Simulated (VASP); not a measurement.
Runs of VASP 6.6.1 on K2S. The structure is cubic, space group Fm-3m (No. 225). Conventional cell: a = 7.414 Å, b = 7.414 Å, c = 7.414 Å, α = 90.00°, β = 90.00°, γ = 90.00°. Within 4.2 Å of K (site symmetry -43m) lie 4 S at 3.21 Å and 6 K at 3.71 Å. Within 4.2 Å of S (site symmetry m-3m) lie 8 K at 3.21 Å. 

```tsv
task	level	potentials or basis	k mesh	cutoff (eV)	smearing	dipole correction	grid for exact exchange (PRECFOCK)	share of exact exchange	screening parameter	tolerance level	gap on the mesh (eV)	pressure (GPa)
single point	HSE06	VASP PAW PBE potentials, release 64 (K_sv, S)	4 × 4 × 4	400	gaussian 0.01 eV	no	Normal	0.25	0.2079 1/Å	-	(b)	0.1
single point	PBEsol	VASP PAW PBE potentials, release 64 (K_sv, S)	6 × 6 × 6	500	gaussian 0.01 eV	no	-	-	-	-	2.27	-0.5
single point	PBE	VASP PAW PBE potentials, release 64 (K_sv, S)	4 × 4 × 4	500	gaussian 0.01 eV	no	-	-	-	-	2.37	0.4
single point	PBE	VASP PAW PBE potentials, release 64 (K_sv, S)	6 × 6 × 6	500	fermi-dirac 0.02 eV	no	-	-	-	-	2.37	0.4
single point	r2SCAN	VASP PAW PBE potentials, release 64 (K_sv, S)	6 × 6 × 6	550	gaussian 0.01 eV	no	-	-	-	-	2.75	0.0
single point	LDA	VASP PAW LDA potentials, release 64 (K_sv, S)	6 × 6 × 6	500	gaussian 0.01 eV	no	-	-	-	-	2.10	(c)
band structure	LAK	VASP PAW PBE potentials, release 64 (K_sv, S)	8 × 8 × 8	520	gaussian 0.03 eV	-	-	-	-	tight	(a)	-0.3
single point	PBE0	VASP PAW PBE potentials, release 64 (K_sv, S)	4 × 4 × 4	400	gaussian 0.01 eV	no	Normal	0.25	-	-	4.01	0.1
```

Alike in all rows: no spin polarisation; cell as given.

Fill in the values left out.

(a) 2.68; (b) 3.30; (c) -1.7.

Caveats: the PAW data sets were made with another functional, which shifts forces and pressure a little (at least some runs).

A k mesh can miss the band edges.

Wall time of the runs with 3 atoms in the input: PBE single point (2 runs), 35 to 54 s each; PBEsol single point, 52 s; LDA single point, 56 s; r2SCAN single point, 3.3 min; LAK band structure, 17 min; HSE06 single point, 23 min; PBE0 single point, 36 min. They ran on one MPI rank of Intel Xeon 6975P-C (Granite Rapids) or Intel Xeon Platinum 8259CL (Skylake/Cascade Lake). Launch command: `mpirun -np 1 vasp_std > vasp.out`. Each time covers all that its run computed. The hosts were shared with other jobs.
